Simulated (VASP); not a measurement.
Input of a VASP 6.6.1 run:

The input INCAR:

```
PREC = Accurate
ENCUT = 600
EDIFF = 1E-7
ISMEAR = 0
SIGMA = 0.01
LREAL = F
LASPH = T
NELM = 60
ALGO = Normal
ISIF = 3
LWAVE = F
LCHARG = F
GGA = PS
IBRION = 2
NSW = 60
EDIFFG = -0.01
PSTRESS = 80.0
```

Contents of KPOINTS:

```
regular mesh
0
Gamma
  5 5 5
```

POSCAR

```
TiO2
1.0
    1.4973300000      0.8644800000      6.9815400000
   -1.4973300000      0.8644800000      6.9815400000
    0.0000000000     -1.7289700000      6.9815400000
Ti O
1 2
Direct
    0.0000000000      0.0000000000      0.0000000000
    0.6204700000      0.6204700000      0.6204700000
    0.3795300000      0.3795300000      0.3795300000
```

Potentials or basis: VASP PAW PBE potentials, release 64 (Ti_sv, O).

Launch:

```console
$ cat potpaw_PBE.64/Ti_sv/POTCAR potpaw_PBE.64/O/POTCAR > POTCAR
$ mpirun -np 1 vasp_std > vasp.out
```

What does it give for the space group after relaxing (to 0.1 Å)?

R-3m (No. 166).

Estimate the band gap on the k mesh.

2.38 eV (least direct gap 2.60 eV).

Stress tensor (GPa, compression positive):
```
7.93 0.00 0.00
0.00 7.93 0.00
0.00 0.00 8.09
```

Caveat: the k points lie up to 0.51 Å⁻¹ apart in the final cell; the cell is relaxed towards a set pressure, so the run minimises the enthalpy, not the energy; the PAW data sets were made with another functional, which shifts forces and pressure a little. A k mesh can miss the band edges.

Time and hardware: the PBEsol cell relaxation behind this (3 atoms in its input) took 25 min on one MPI rank of AMD EPYC 9R45 (Zen 5). The host was shared with other jobs, which can slow a run.
